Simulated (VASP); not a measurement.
Crystal: CrTe3P.

```
Cr Te P
1.0
     4.94599    0.00000    0.00000
     0.00000    4.94599    0.00000
     0.00000    0.00000    4.94599
Cr Te P
1 3 1
Direct
  0.00000 0.00000 0.00000
  0.00000 0.50000 0.50000
  0.50000 0.00000 0.50000
  0.50000 0.50000 0.00000
  0.50000 0.50000 0.50000
```

* Program: VASP 6.6.1
* Task: relaxation of cell and atoms
* Functional: r2SCAN
* Potentials or basis: VASP PAW PBE potentials, release 64 (Cr_pv, Te, P)
* Cutoff: 550 eV
* k mesh: 4 × 4 × 4
* Occupations: gaussian, width 0.1 eV
* Spin: collinear spin
* Starting moments: [4.91, -0.18, -0.18, -0.18, 0.0] μB

At the start: pressure 12.7 GPa; volume 24.20 Å³/atom.

**Question.** Where does the relaxation end?

**Answer.** Over 3 steps the energy falls by 171.0 meV/atom and the volume is 29.23 Å³/atom (+20.8 %); space group Pm-3m (No. 221, to 0.1 Å) before and after; moment 3.65 μB per cell.

The path:
```
step  energy change (eV)  largest force (eV/Å)  pressure (GPa)  volume (Å³)
   1              0.0000                0.0000           12.68       120.99
   2             -0.7465                0.0000           -2.81       157.71
   3             -0.8548                0.0000            0.04       146.16
```

Final structure:
```
Cr Te P
1.0
     5.26758    0.00000    0.00000
     0.00000    5.26758    0.00000
     0.00000    0.00000    5.26758
Cr Te P
1 3 1
Direct
  0.00000 0.00000 0.00000
  0.00000 0.50000 0.50000
  0.50000 0.00000 0.50000
  0.50000 0.50000 0.00000
  0.50000 0.50000 0.50000
```

Caveat: the volume moved by over 15 % at a fixed basis, so the end points are rough; the PAW data sets were made with another functional, which shifts forces and pressure a little; a cell with one magnetic atom can't hold antiferromagnetic order, which such compounds often take.

Run time: the r2SCAN cell relaxation behind this (5 atoms in its input) took 85 min (wall time) on one MPI rank of virtual AMD Turin. Launch command: `mpirun -np 1 vasp_std > vasp.out`. The host was shared with other jobs.
